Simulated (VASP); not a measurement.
# Al2GaSb3 in VASP: a series of runs

Al2GaSb3 is run at these levels: PBE; tasks: single point.

Everything below comes from runs of VASP 6.6.1. Logs are shortened: lines on timing, memory, paths and dates and some standing lists are left out, and cuts for length are marked.

### Step 1. The cell of the first run

The typed cell holds 12 atoms: a = 4.426 Å, b = 7.581 Å, c = 10.755 Å, α = 90.36°, β = 90.00°, γ = 90.00°.

### Step 2. Single point, PBE

File INCAR:

```
ALGO     = Normal         # electronic algorithm
EDIFF    = 1E-6           # SCF threshold, eV
ENCUT    = 520            # plane-wave cutoff, eV
GGA      = PE             # functional
ISIF     = 2              # what is computed and relaxed
ISMEAR   = 0              # smearing method
LASPH    = True           # aspherical terms in the spheres
LCHARG   = False          # write CHGCAR
LREAL    = False          # projectors in reciprocal space
LWAVE    = False          # write WAVECAR
NBANDS   = 46             # bands
NELM     = 80             # most SCF steps
PREC     = Accurate       # precision mode
SIGMA    = 0.1            # smearing width, eV
```

File KPOINTS:

```
k-points
0
Gamma
  4 2 2
```

File POSCAR:

```
Al2GaSb3
1.0
    4.4261720132      0.0002553389      0.0003261861
   -0.0007948647      7.5805791457     -0.0236969845
   -0.0011013347     -0.0335040256     10.7548772456
Al Ga Sb
4 2 6
Direct
   -0.0000080597      0.0004418794      0.2499456092
    0.4999355575      0.5004480512      0.2499546663
    0.5000280633      0.1667010307      0.5838370393
    0.9999588500      0.6667011928      0.5838433253
    1.0000479123      0.3333358882      0.9164959537
    0.4999711338      0.8333278113      0.9164970456
    0.0000058672     -0.0000931737      0.9999683360
    0.5000661450      0.4999077833      0.9999738240
    0.5000140955      0.1666653417      0.3331884428
    0.9999553022      0.6666720758      0.3331948911
    1.0000430632      0.3329430557      0.6665479968
    0.4999820700      0.8329490636      0.6665508698
```

Potentials or basis: VASP PAW PBE potentials, release 64 (Al, Ga_d, Sb).

Command:

```
$ cat potpaw_PBE.64/Al/POTCAR potpaw_PBE.64/Ga_d/POTCAR potpaw_PBE.64/Sb/POTCAR > POTCAR
$ mpirun -np 1 vasp_std > vasp.out
```

OUTCAR:

```text
EDIFF = 1E-6
   ENCUT = 520
   GGA = PE
   ISIF = 2
   ISMEAR = 0
   LASPH = True
   LREAL = False
   NELM = 80
   PREC = Accurate

 ion  position               nearest neighbor table
   1  1.000  0.000  0.250-   7 2.69  10 2.69   9 2.70   9 2.70
   2  0.500  0.500  0.250-   8 2.69   9 2.69  10 2.70  10 2.70
   3  0.500  0.167  0.584-  12 2.69  11 2.70  11 2.70   9 2.70
   4  1.000  0.667  0.584-  11 2.69  12 2.70  12 2.70  10 2.70
   5  0.000  0.333  0.916-   7 2.69  11 2.69   8 2.70   8 2.70
   6  0.500  0.833  0.916-   8 2.69  12 2.69   7 2.70   7 2.70
   7  0.000  1.000  1.000-   5 2.69   1 2.69   6 2.70   6 2.70
   8  0.500  0.500  1.000-   6 2.69   2 2.69   5 2.70   5 2.70
   9  0.500  0.167  0.333-   2 2.69   3 2.70   1 2.70   1 2.70
  10  1.000  0.667  0.333-   1 2.69   4 2.70   2 2.70   2 2.70
  11  0.000  0.333  0.667-   4 2.69   5 2.69   3 2.70   3 2.70
  12  0.500  0.833  0.667-   3 2.69   6 2.69   4 2.70   4 2.70

  LATTYP: Found a triclinic cell.
 ALAT       =     8.7780157543
 B/A-ratio  =     0.5042337763
 C/A-ratio  =     1.2252119146
 COS(alpha) =     0.0000288880
 COS(beta)  =     0.0054043946
 COS(gamma) =     0.5041928446

  Lattice vectors:

 A1 = (   4.4253771485,   7.5808344846,  -0.0233707984)
 A2 = (   4.4261720132,   0.0002553389,   0.0003261861)
 A3 = (   0.0011013347,   0.0335040256, -10.7548772456)

Analysis of symmetry for initial positions (statically):
=====================================================================
 Subroutine PRICEL returns:
 Original cell was already a primitive cell.

 Routine SETGRP: Setting up the symmetry group for a
 triclinic supercell.

 Subroutine GETGRP returns: Found  1 space group operations
 (whereof  1 operations were pure point group operations)
 out of a pool of  2 trial point group operations.

The static configuration has the point symmetry C_1 .

Analysis of symmetry for dynamics (positions and initial velocities):
=====================================================================
 Subroutine PRICEL returns:
 Original cell was already a primitive cell.

 Routine SETGRP: Setting up the symmetry group for a
 triclinic supercell.

 Subroutine GETGRP returns: Found  1 space group operations
 (whereof  1 operations were pure point group operations)
[... 116 lines left out ...]
   ISYM   =      2    0-nonsym 1-usesym 2-fastsym
   POTIM  = 0.5000    time-step for ionic-motion
   TEBEG  =    0.0;   TEEND  =   0.0 temperature during run
   PSTRESS=    0.0 pullay stress
   NELECT =      68.0000    total number of electrons
   NUPDOWN=      -1.0000    fix difference up-down
   EMIN   =  10.00;   EMAX   =-10.00  energy-range for DOS
   EFERMI =   0.00;   METHOD = LEGACY
   ISMEAR =     0;   SIGMA  =   0.10  broadening in eV -4-tet -1-fermi 0-gaus
   EFERMI_NEDOS =   21; number of points for ismear=-14 and -15
   IALGO  =     38    algorithm
   IMIX   =      4    mixing-type and parameters
     AMIX     =   0.40;   BMIX     =  1.00
     AMIX_MAG =   1.60;   BMIX_MAG =  1.00
  volume/ion in A,a.u.               =      30.07       202.93
  Fermi-wavevector in a.u.,A,eV,Ry     =   0.938571  1.773642 11.985585  0.880916
  Thomas-Fermi vector in A             =   2.065796
   LORBIT       =      0    0 simple, 1 ext, 2 COOP (PROOUT), +10 PAW based schemes
   GGA     = PE    functional components
   LHFCALC =     F    Hartree Fock is set to
   AEXX    =    0.0000 exact exchange contribution
   IVDW    =     0    specifies the selected vdW correction
   LEPSILON=     F    determine dielectric tensor
   LRPA    =     F    only Hartree local field effects (RPA)
 non-spin polarized calculation
 Gauss-broadening in eV      SIGMA  =   0.10
  energy-cutoff  :      520.00
  volume of cell :      360.85
 maximum number of plane-waves:      9746
 NGX is ok and might be reduce to    36

 number of electron      67.9999976 magnetization

 Free energy of the ion-electron system (eV)
  ---------------------------------------------------
  ext. energy  EPLUGINS =         0.00000000
  ---------------------------------------------------
  free energy    TOTEN  =       -47.34427684 eV

  energy without entropy =      -47.34392038  energy(sigma->0) =      -47.34409861

 E-fermi :   4.6405     XC(G=0):  -8.6155

 val. band max:        4.4632508332   @ k =   0.0000   0.0000   0.0000
 cond. band min:       4.8140701511   @ k =   0.0000   0.0000   0.0000
 fundamental gap:      0.3508193179
 Fermi energy:         4.6405423855

 k-point     1 :       0.0000    0.0000    0.0000
  band No.  band energies     occupation
      1     -10.3568      2.00000
      2     -10.3526      2.00000
      3     -10.3357      2.00000
      4     -10.3329      2.00000
      5     -10.3309      2.00000
      6     -10.3235      2.00000
[... 577 lines left out ...]
     45       8.1417      0.00000
     46       8.1470      0.00000

------------------------ aborting loop because EDIFF is reached ----------------------------------------

  FORCE on cell =-STRESS in cart. coord.  units (eV):
  Direction    XX          YY          ZZ          XY          YZ          ZX
  --------------------------------------------------------------------------------------
  -------------------------------------------------------------------------------------
  Total        0.3680068      0.3178467      0.2706466      0.0022138      0.0142316      0.0012669
  in kB        1.6339341      1.4112255      1.2016589      0.0098293      0.0631877      0.0056249
  external PRESSURE =       1.4156062 kB  Pullay stress =       0.0000000 kB

 VOLUME and BASIS-vectors are now :
 -----------------------------------------------------------------------------
  energy-cutoff  :      520.00
  volume of cell :      360.85
      direct lattice vectors                 reciprocal lattice vectors
     4.426172013  0.000255339  0.000326186     0.225928858  0.000023762  0.000023210
    -0.000794865  7.580579146 -0.023696985    -0.000007640  0.131917326  0.000410953
    -0.001101335 -0.033504026 10.754877246    -0.000006869  0.000290662  0.092981975

 POSITION                                       TOTAL-FORCE (eV/Angst)
 -----------------------------------------------------------------------------------
      4.42586     -0.00477      2.68845         0.000266     -0.000829     -0.001551
      2.21213      3.78544      2.67654         0.000476     -0.001129     -0.001734
      2.21243      1.24426      6.27531         0.000057     -0.000726     -0.002497
      4.42482      5.03468      6.26369         0.000469     -0.000670     -0.002490
     -0.00106      2.49617      9.84890         0.000368     -0.006373     -0.005295
      2.21129      6.28653      9.83723         0.000684     -0.006045     -0.005346
     -0.00187      7.54637     10.73084        -0.000550      0.006304     -0.003959
      2.21188      3.75622     10.74291        -0.000721      0.006177     -0.003885
      2.21265      1.25238      3.57961        -0.000343      0.000910     -0.000302
      4.42508      5.04285      3.56800        -0.000096      0.000671     -0.000342
     -0.00081      2.50157      7.16075        -0.000334      0.001004      0.013750
      2.21161      6.29203      7.14910        -0.000276      0.000707      0.013652
 -----------------------------------------------------------------------------------
    total drift:                                0.000023     -0.001701      0.000881

  FREE ENERGIE OF THE ION-ELECTRON SYSTEM (eV)
  ---------------------------------------------------
  free  energy   TOTEN  =       -47.3442768444 eV

  energy  without entropy=      -47.3439203798  energy(sigma->0) =      -47.34409861
```

OSZICAR:

```text
N       E                     dE             d eps       ncg     rms          rms(c)
DAV:   1     0.418141554775E+03    0.41814E+03   -0.25449E+04  1104   0.137E+03
DAV:   2     0.708862784381E+01   -0.41105E+03   -0.39138E+03  1248   0.302E+02
DAV:   3    -0.450552855265E+02   -0.52144E+02   -0.50633E+02  1280   0.108E+02
DAV:   4    -0.476796426072E+02   -0.26244E+01   -0.25972E+01  1404   0.249E+01
DAV:   5    -0.477626010963E+02   -0.82958E-01   -0.82853E-01  1570   0.434E+00    0.800E+00
DAV:   6    -0.474300305563E+02    0.33257E+00   -0.47418E-01  1462   0.448E+00    0.485E+00
DAV:   7    -0.473378872979E+02    0.92143E-01   -0.47570E-01  1308   0.245E+00    0.714E-01
DAV:   8    -0.473414749499E+02   -0.35877E-02   -0.48167E-02  1338   0.160E+00    0.289E-01
DAV:   9    -0.473436468410E+02   -0.21719E-02   -0.86852E-03  1366   0.495E-01    0.977E-02
DAV:  10    -0.473439039885E+02   -0.25715E-03   -0.54874E-04  1402   0.162E-01    0.389E-02
DAV:  11    -0.473442179016E+02   -0.31391E-03   -0.28615E-04  1234   0.108E-01    0.213E-02
DAV:  12    -0.473442720229E+02   -0.54121E-04   -0.74430E-05  1268   0.794E-02    0.484E-03
DAV:  13    -0.473442760764E+02   -0.40536E-05   -0.11440E-05  1528   0.294E-02    0.321E-03
DAV:  14    -0.473442768444E+02   -0.76793E-06   -0.12722E-06   920   0.606E-03
   1 F= -.47344277E+02 E0= -.47344099E+02  d E =-.356465E-03
```

stdout:

```text
POSCAR found type information on POSCAR AlGaSb
 POSCAR found :  3 types and      12 ions
 scaLAPACK will be used
 LDA part: xc-table for (Slater+PW92), standard interpolation
 POSCAR, INCAR and KPOINTS ok, starting setup
 FFT: planning ... GRIDC
 FFT: planning ... GRID_SOFT
 FFT: planning ... GRID
 WAVECAR not read
 entering main loop
```

Run time: 6.7 min. Hardware: 1 thread of Oxide Virtual Turin-like, shared host; peak memory 0.46 GiB.

Results:

- Free energy: -47.3443 eV
- Pressure: 0.1 GPa
- Largest force: 0.014 eV/Å
- Band gap on the k mesh: 0.35 eV

Forces in eV/Å, atoms in the order of the input:
```
Al   0.000 -0.001 -0.002
Al   0.000 -0.001 -0.002
Al   0.000 -0.001 -0.002
Al   0.000 -0.001 -0.002
Ga   0.000 -0.006 -0.005
Ga   0.001 -0.006 -0.005
Sb  -0.001  0.006 -0.004
Sb  -0.001  0.006 -0.004
Sb   0.000  0.001  0.000
Sb   0.000  0.001  0.000
Sb   0.000  0.001  0.014
Sb   0.000  0.001  0.014
```

Caveat: semilocal functionals underestimate gaps, and a narrow one can read as zero; spin-orbit coupling is left out, which moves the levels of the heavy elements. A k mesh can miss the band edges.

(Part 1 of 2 ends here.)
